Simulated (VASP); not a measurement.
# RaCl2 (Fm-3m) in VASP: a series of runs

RaCl2 is run at these levels: PBEsol; tasks: single point.

Program: VASP 6.6.1. These are calculated values, not measurements. Logs are shortened: lines on timing, memory, paths and dates and some standing lists are left out, and cuts for length are marked.

### Step 1. The cell of the first run

It takes space group Fm-3m (No. 225, cubic). Conventional cell: a = 7.411 Å, b = 7.411 Å, c = 7.411 Å, α = 90.00°, β = 90.00°, γ = 90.00°. Within 4.2 Å of Ra (site symmetry m-3m) lie 8 Cl at 3.21 Å. Within 4.2 Å of Cl (site symmetry -43m) lie 4 Ra at 3.21 Å and 6 Cl at 3.71 Å.

### Step 2. Single point, PBEsol

Contents of INCAR:

```
  PREC = Accurate
  ENCUT = 500
  EDIFF = 1E-6
  ISMEAR = 0
  SIGMA = 0.05
  LREAL = F
  LASPH = T
  NELM = 120
  ALGO = Normal
  ISIF = 2
  LWAVE = F
  LCHARG = F
  GGA = PS
  NBANDS = 19
  GGA_COMPAT = F
```

Contents of KPOINTS:

```
Automatic mesh
0
Gamma
  6 6 6
```

Contents of POSCAR:

```
RaCl2
1.0
    0.0000000000      3.7053683453      3.7053683453
    3.7053683453      0.0000000000      3.7053683453
    3.7053683453      3.7053683453      0.0000000000
Ra Cl
1 2
Direct
    0.0000000000      0.0000000000      0.0000000000
    0.2500000000      0.2500000000      0.2500000000
    0.7500000000      0.7500000000      0.7500000000
```

Potentials or basis: VASP PAW PBE potentials, release 64 (Ra_sv, Cl).

Run with:

```bash
$ cat potpaw_PBE.64/Ra_sv/POTCAR potpaw_PBE.64/Cl/POTCAR > POTCAR
$ mpirun -np 1 vasp_std > vasp.out
```

OUTCAR:

```text
PREC = Accurate
   ENCUT = 500
   EDIFF = 1E-6
   ISMEAR = 0
   LREAL = F
   LASPH = T
   NELM = 120
   ISIF = 2
   GGA = PS

 ion  position               nearest neighbor table
   1  0.000  0.000  0.000-
   2  0.250  0.250  0.250-
   3  0.750  0.750  0.750-

  LATTYP: Found a face centered cubic cell.
 ALAT       =     7.4107366906

  Lattice vectors:

 A1 = (   0.0000000000,   3.7053683453,   3.7053683453)
 A2 = (   3.7053683453,   0.0000000000,   3.7053683453)
 A3 = (   3.7053683453,   3.7053683453,   0.0000000000)

Analysis of symmetry for initial positions (statically):
=====================================================================
 Subroutine PRICEL returns:
 Original cell was already a primitive cell.

 Routine SETGRP: Setting up the symmetry group for a
 face centered cubic supercell.

 Subroutine GETGRP returns: Found 48 space group operations
 (whereof 48 operations were pure point group operations)
 out of a pool of 48 trial point group operations.

The static configuration has the point symmetry O_h .

Analysis of symmetry for dynamics (positions and initial velocities):
=====================================================================
 Subroutine PRICEL returns:
 Original cell was already a primitive cell.

 Routine SETGRP: Setting up the symmetry group for a
 face centered cubic supercell.

 Subroutine GETGRP returns: Found 48 space group operations
 (whereof 48 operations were pure point group operations)
 out of a pool of 48 trial point group operations.

The dynamic configuration has the point symmetry O_h .

 Subroutine INISYM returns: Found 48 space group operations
 (whereof 48 operations are pure point group operations),
 and found     1 'primitive' translations

----------------------------------------------------------------------------------------

                                     Primitive cell

  volume of cell :     101.7476

  direct lattice vectors                    reciprocal lattice vectors
     0.000000000  3.705368345  3.705368345    -0.134939351  0.134939351  0.134939351
     3.705368345  0.000000000  3.705368345     0.134939351 -0.134939351  0.134939351
     3.705368345  3.705368345  0.000000000     0.134939351  0.134939351 -0.134939351

  length of vectors
     5.240182168  5.240182168  5.240182168     0.233721812  0.233721812  0.233721812

  position of ions in fractional coordinates (direct lattice)
     0.000000000  0.000000000  0.000000000
     0.250000000  0.250000000  0.250000000
     0.750000000  0.750000000  0.750000000

  ion indices of the primitive-cell ions
   primitive index   ion index
                 1           1
                 2           2
                 3           3

----------------------------------------------------------------------------------------

 KPOINTS: Automatic mesh

Automatic generation of k-mesh.
 Grid dimensions read from file:
 generate k-points for:    6    6    6

 Generating k-lattice:

  Cartesian coordinates                     Fractional coordinates (reciprocal lattice)
    -0.022489892  0.022489892  0.022489892     0.166666667  0.000000000  0.000000000
     0.022489892 -0.022489892  0.022489892     0.000000000  0.166666667  0.000000000
     0.022489892  0.022489892 -0.022489892     0.000000000  0.000000000  0.166666667

  Length of vectors
     0.038953635  0.038953635  0.038953635

  Shift w.r.t. Gamma in fractional coordinates (k-lattice)
     0.000000000  0.000000000  0.000000000

 Subroutine IBZKPT returns following result:
 ===========================================

 Found     16 irreducible k-points:

 Following reciprocal coordinates:
            Coordinates               Weight
  0.000000  0.000000  0.000000      1.000000
  0.166667  0.000000  0.000000      8.000000
  0.333333  0.000000  0.000000      8.000000
  0.500000  0.000000  0.000000      4.000000
  0.166667  0.166667  0.000000      6.000000
  0.333333  0.166667  0.000000     24.000000
[... 8 lines left out ...]
 -0.333333  0.333333  0.166667     24.000000
 -0.333333  0.500000  0.166667     12.000000
   k-points           NKPTS =     16   k-points in BZ     NKDIM =     16   number of bands    NBANDS=     19
   number of dos      NEDOS =    301   number of ions     NIONS =      3
   total plane-waves  NPLWV =  64000
   dimension x,y,z NGX =    40 NGY =   40 NGZ =   40
   dimension x,y,z NGXF=    80 NGYF=   80 NGZF=   80
   ions per type =               1   2
   NGX,Y,Z   is equivalent  to a cutoff of  12.69, 12.69, 12.69 a.u.
   NGXF,Y,Z  is equivalent  to a cutoff of  25.38, 25.38, 25.38 a.u.
 SYSTEM =  unknown system
   PREC   = accura    normal or accurate (medium, high low for compatibility)
   ISTART =      0    job   : 0-new  1-cont  2-samecut
   ICHARG =      2    charge: 1-file 2-atom 10-const
   ISPIN  =      1    spin polarized calculation?
   LNONCOLLINEAR =      F non collinear calculations
   LSORBIT =      F    spin-orbit coupling
   LASPH  =      T    aspherical Exc in radial PAW
   ENCUT  =  500.0 eV  36.75 Ry    6.06 a.u.   9.55  9.55  9.55*2*pi/ulx,y,z
   NELM   =    120;   NELMIN=  2; NELMDL= -5     # of ELM steps
   EDIFF  = 0.1E-05   stopping-criterion for ELM
   LREAL  =      F    real-space projection
   EDIFFG = 0.1E-04   stopping-criterion for IOM
   NSW    =      0    number of steps for IOM
   IBRION =     -1    ionic relax: 0-MD 1-quasi-New 2-CG
   NFREE  =      0    steps in history (QN), initial steepest desc. (CG)
   ISIF   =      2    stress and relaxation
   ISYM   =      2    0-nonsym 1-usesym 2-fastsym
   POTIM  = 0.5000    time-step for ionic-motion
   TEBEG  =    0.0;   TEEND  =   0.0 temperature during run
   PSTRESS=    0.0 pullay stress
   NELECT =      24.0000    total number of electrons
   NUPDOWN=      -1.0000    fix difference up-down
   EMIN   =  10.00;   EMAX   =-10.00  energy-range for DOS
[... 5 lines left out ...]
     AMIX     =   0.40;   BMIX     =  1.00
     AMIX_MAG =   1.60;   BMIX_MAG =  1.00
  volume/ion in A,a.u.               =      33.92       228.88
  Fermi-wavevector in a.u.,A,eV,Ry     =   1.011511  1.911478 13.920857  1.023154
  Thomas-Fermi vector in A             =   2.144565
   LORBIT       =      0    0 simple, 1 ext, 2 COOP (PROOUT), +10 PAW based schemes
   GGA     = PS    functional components
   LHFCALC =     F    Hartree Fock is set to
   AEXX    =    0.0000 exact exchange contribution
   IVDW    =     0    specifies the selected vdW correction
   LEPSILON=     F    determine dielectric tensor
   LRPA    =     F    only Hartree local field effects (RPA)
 non-spin polarized calculation
 Gauss-broadening in eV      SIGMA  =   0.05
  energy-cutoff  :      500.00
  volume of cell :      101.75
 maximum number of plane-waves:      2637
 NGX is ok and might be reduce to    40
   NGX = 19   NGY = 19   NGZ = 19

 number of electron      24.0000000 magnetization

 Free energy of the ion-electron system (eV)
  ---------------------------------------------------
  ext. energy  EPLUGINS =         0.00000000
  ---------------------------------------------------
  free energy    TOTEN  =       -13.13701131 eV

  energy without entropy =      -13.13701131  energy(sigma->0) =      -13.13701131

 E-fermi :   0.2746     XC(G=0):  -8.2802

 val. band max:       -0.0434091338   @ k =   0.5000   0.5000   0.0000
 cond. band min:       5.1413586358   @ k =   0.0000   0.0000   0.0000
 fundamental gap:      5.1847677696
 Fermi energy:         0.2745698607

 k-point     1 :       0.0000    0.0000    0.0000
  band No.  band energies     occupation
      1     -26.5807      2.00000
      2     -12.6853      2.00000
      3     -12.1914      2.00000
      4      -8.3581      2.00000
      5      -8.3581      2.00000
      6      -8.3581      2.00000
[... 11 lines left out ...]
     18       9.7294      0.00000
     19      10.1340      0.00000

 k-point     2 :       0.1667    0.0000    0.0000
  band No.  band energies     occupation
      1     -26.5785      2.00000
      2     -12.7010      2.00000
      3     -12.2355      2.00000
      4      -8.3759      2.00000
      5      -8.3759      2.00000
      6      -8.2992      2.00000
[... 11 lines left out ...]
     18       9.4794      0.00000
     19      10.1006      0.00000

 k-point     3 :       0.3333    0.0000    0.0000
  band No.  band energies     occupation
      1     -26.5742      2.00000
      2     -12.6982      2.00000
      3     -12.3638      2.00000
      4      -8.4108      2.00000
      5      -8.4108      2.00000
      6      -8.1581      2.00000
[... 11 lines left out ...]
     18       9.1476      0.00000
     19       9.1476      0.00000

 k-point     4 :       0.5000    0.0000    0.0000
  band No.  band energies     occupation
      1     -26.5721      2.00000
      2     -12.6614      2.00000
      3     -12.4653      2.00000
      4      -8.4279      2.00000
      5      -8.4279      2.00000
      6      -8.0766      2.00000
[... 11 lines left out ...]
     18       9.1347      0.00000
     19       9.1347      0.00000

 k-point     5 :       0.1667    0.1667    0.0000
  band No.  band energies     occupation
      1     -26.5778      2.00000
      2     -12.7120      2.00000
      3     -12.2420      2.00000
      4      -8.4013      2.00000
      5      -8.4013      2.00000
      6      -8.2435      2.00000
[... 11 lines left out ...]
     18       9.3041      0.00000
     19       9.4871      0.00000
[... 158 lines left out ...]
      2     -12.7868      2.00000
      3     -12.3867      2.00000
      4      -8.5258      2.00000
      5      -8.5258      2.00000
      6      -7.8689      2.00000
[... 11 lines left out ...]
     18       8.8238      0.00000
     19       9.0848      0.00000

 k-point    14 :       0.5000    0.3333    0.1667
  band No.  band energies     occupation
      1     -26.5714      2.00000
      2     -12.7013      2.00000
      3     -12.4375      2.00000
      4      -8.4746      2.00000
      5      -8.3573      2.00000
      6      -8.1064      2.00000
[... 11 lines left out ...]
     18       8.9419      0.00000
     19      10.0005      0.00000

 k-point    15 :      -0.3333    0.3333    0.1667
  band No.  band energies     occupation
      1     -26.5699      2.00000
      2     -12.6164      2.00000
      3     -12.5682      2.00000
      4      -8.4969      2.00000
      5      -8.2430      2.00000
      6      -8.1640      2.00000
[... 11 lines left out ...]
     18       9.2646      0.00000
     19       9.8032      0.00000

 k-point    16 :      -0.3333    0.5000    0.1667
  band No.  band energies     occupation
      1     -26.5692      2.00000
      2     -12.6968      2.00000
      3     -12.4980      2.00000
      4      -8.5288      2.00000
      5      -8.3494      2.00000
      6      -8.0221      2.00000
[... 11 lines left out ...]
     18       9.4129      0.00000
     19       9.6127      0.00000

------------------------ aborting loop because EDIFF is reached ----------------------------------------

  FORCE on cell =-STRESS in cart. coord.  units (eV):
  Direction    XX          YY          ZZ          XY          YZ          ZX
  --------------------------------------------------------------------------------------
  -------------------------------------------------------------------------------------
  Total        0.0050495      0.0050495      0.0050495     -0.0000000      0.0000000      0.0000000
  in kB        0.0795123      0.0795123      0.0795123     -0.0000000      0.0000000      0.0000000
  external PRESSURE =       0.0795123 kB  Pullay stress =       0.0000000 kB

 VOLUME and BASIS-vectors are now :
 -----------------------------------------------------------------------------
  energy-cutoff  :      500.00
  volume of cell :      101.75
      direct lattice vectors                 reciprocal lattice vectors
     0.000000000  3.705368345  3.705368345    -0.134939351  0.134939351  0.134939351
     3.705368345  0.000000000  3.705368345     0.134939351 -0.134939351  0.134939351
     3.705368345  3.705368345  0.000000000     0.134939351  0.134939351 -0.134939351

 POSITION                                       TOTAL-FORCE (eV/Angst)
 -----------------------------------------------------------------------------------
      0.00000      0.00000      0.00000        -0.000000     -0.000000      0.000000
      1.85268      1.85268      1.85268        -0.000000     -0.000000      0.000000
      5.55805      5.55805      5.55805         0.000000      0.000000     -0.000000
 -----------------------------------------------------------------------------------
    total drift:                               -0.000000     -0.000000      0.000000

  FREE ENERGIE OF THE ION-ELECTRON SYSTEM (eV)
  ---------------------------------------------------
  free  energy   TOTEN  =       -13.1370113097 eV

  energy  without entropy=      -13.1370113097  energy(sigma->0) =      -13.13701131
```

Wall time 84 s (1 thread of Intel Xeon 8259CL, shared host); peak memory 0.26 GiB.

Results:

| Property | Result |
| --- | --- |
| Free energy | -13.1370 eV |
| Pressure | 0.0 GPa |
| Band gap on the k mesh | 5.18 eV (least direct gap 5.24 eV) |

Caveat: the PAW data sets were made with another functional, which shifts forces and pressure a little; spin-orbit coupling is left out, which moves the levels of the heavy elements.

### Step 3. Single point, PBEsol (34.05 Å³/atom)

This run uses another cell than the first one, of 34.05 Å³/atom.

Contents of INCAR:

```
SYSTEM = RaCl2
PREC = Accurate
ENCUT = 500
EDIFF = 1E-6
ISMEAR = 0
SIGMA = 0.05
LREAL = .False.
LASPH = .True.
NELM = 120
ALGO = Normal
ISIF = 2
LWAVE = .False.
LCHARG = .False.
GGA = PS
NBANDS = 19
GGA_COMPAT = .False.
```

Contents of KPOINTS:

```
regular mesh
0
Gamma
  6 6 6
  0 0 0
```

Contents of POSCAR:

```
RaCl2
1.0
    0.0000000000      3.7103022637      3.7103022637
    3.7103022637      0.0000000000      3.7103022637
    3.7103022637      3.7103022637      0.0000000000
Ra Cl
1 2
Direct
    0.0000000000      0.0000000000      0.0000000000
    0.2500000000      0.2500000000      0.2500000000
    0.7500000000      0.7500000000      0.7500000000
```

Potentials or basis: VASP PAW PBE potentials, release 64 (Ra_sv, Cl).

Run with:

```bash
$ cat potpaw_PBE.64/Ra_sv/POTCAR potpaw_PBE.64/Cl/POTCAR > POTCAR
$ mpirun -np 1 vasp_std > vasp.out
```

Wall time 87 s (1 thread of Intel Xeon 8259CL, shared host); peak memory 0.26 GiB.

Results (log left out):

| Quantity | Value |
| --- | --- |
| Free energy | -13.1370 eV |
| Pressure | -0.1 GPa |
| Band gap on the k mesh | 5.17 eV (least direct gap 5.23 eV) |

Levels at points of the mesh, in eV from the valence-band top:
```csv
k point,band 8,band 9,band 10,band 11,band 12,band 13,band 14,band 15,band 16,band 17
"(0.00, 0.00, 0.00)",-1.63,-1.63,-0.06,-0.06,-0.06,5.17,6.41,6.41,9.76,9.76
"(0.50, 0.00, 0.00)",-1.17,-1.00,-0.64,-0.40,-0.40,7.07,7.07,7.40,7.69,8.93
"(0.50, 0.50, 0.00)",-0.83,-0.83,-0.26,-0.26,0.00,5.80,7.16,8.26,8.76,8.76
```

Caveat: the PAW data sets were made with another functional, which shifts forces and pressure a little; spin-orbit coupling is left out, which moves the levels of the heavy elements. A k mesh can miss the band edges.

### Step 4. Single point, PBEsol (33.94 Å³/atom)

Contents of INCAR:

```
PREC     = Accurate       # precision mode
ENCUT    = 500            # plane-wave cutoff, eV
EDIFF    = 1E-6           # SCF threshold, eV
ISMEAR   = 0              # smearing method
SIGMA    = 0.05           # smearing width, eV
LREAL    = False          # projectors in reciprocal space
LASPH    = True           # aspherical terms in the spheres
NELM     = 120            # most SCF steps
ALGO     = Normal         # electronic algorithm
ISIF     = 2              # what is computed and relaxed
LWAVE    = False          # write WAVECAR
LCHARG   = False          # write CHGCAR
GGA      = PS             # functional
NBANDS   = 19             # bands
GGA_COMPAT= False
```

Contents of KPOINTS:

```
Automatic mesh
0
Gamma
  6 6 6
```

Contents of POSCAR:

```
RaCl2
1.0
    0.0000000000      3.7063477918      3.7063477918
    3.7063477918      0.0000000000      3.7063477918
    3.7063477918      3.7063477918      0.0000000000
Ra Cl
1 2
Direct
    0.0000000000      0.0000000000      0.0000000000
    0.2500000000      0.2500000000      0.2500000000
    0.7500000000      0.7500000000      0.7500000000
```

Run with:

```bash
$ cat potpaw_PBE.64/Ra_sv/POTCAR potpaw_PBE.64/Cl/POTCAR > POTCAR
$ mpirun -np 1 vasp_std > vasp.out
```

It took 81 s on 1 thread of Intel Xeon 8259CL, shared host; peak memory 0.26 GiB.

The run converged. Its results:

| Item | Value |
| --- | --- |
| Free energy | -13.1370 eV |
| Pressure | 0.0 GPa |
| Band gap on the k mesh | 5.18 eV (least direct gap 5.24 eV) |

Levels at points of the mesh, in eV from the valence-band top:
| k point | band 9 | band 10 | band 11 | band 12 | band 13 | band 14 | band 15 | band 16 |
| --- | --- | --- | --- | --- | --- | --- | --- | --- |
| (0.00, 0.00, 0.00) | -1.64 | -0.06 | -0.06 | -0.06 | 5.18 | 6.42 | 6.42 | 9.77 |
| (0.50, 0.00, 0.00) | -1.00 | -0.64 | -0.40 | -0.40 | 7.08 | 7.08 | 7.40 | 7.70 |
| (0.50, 0.50, 0.00) | -0.83 | -0.26 | -0.26 | 0.00 | 5.80 | 7.17 | 8.27 | 8.77 |

Caveat: the PAW data sets were made with another functional, which shifts forces and pressure a little; spin-orbit coupling is left out, which moves the levels of the heavy elements.

### Step 5. Overview

| cell | gap on the mesh (eV) | pressure (GPa) |
| --- | --- | --- |
| a = 5.240 Å, angles 60.0°, 3 atoms | 5.18 | 0.0 |
| a = 5.247 Å, angles 60.0°, 3 atoms | 5.17 | -0.1 |
| a = 5.242 Å, angles 60.0°, 3 atoms | 5.18 | 0.0 |

Alike in all rows: task single point; level PBEsol; potentials or basis VASP PAW PBE potentials, release 64 (Ra_sv, Cl); no spin polarisation; k mesh 6 × 6 × 6; cutoff (eV) 500; smearing gaussian 0.05 eV.

Caveats: the PAW data sets were made with another functional, which shifts forces and pressure a little; spin-orbit coupling is left out, which moves the levels of the heavy elements.

Total energies depend on the potentials used, so only differences within one code and one set of settings carry meaning.
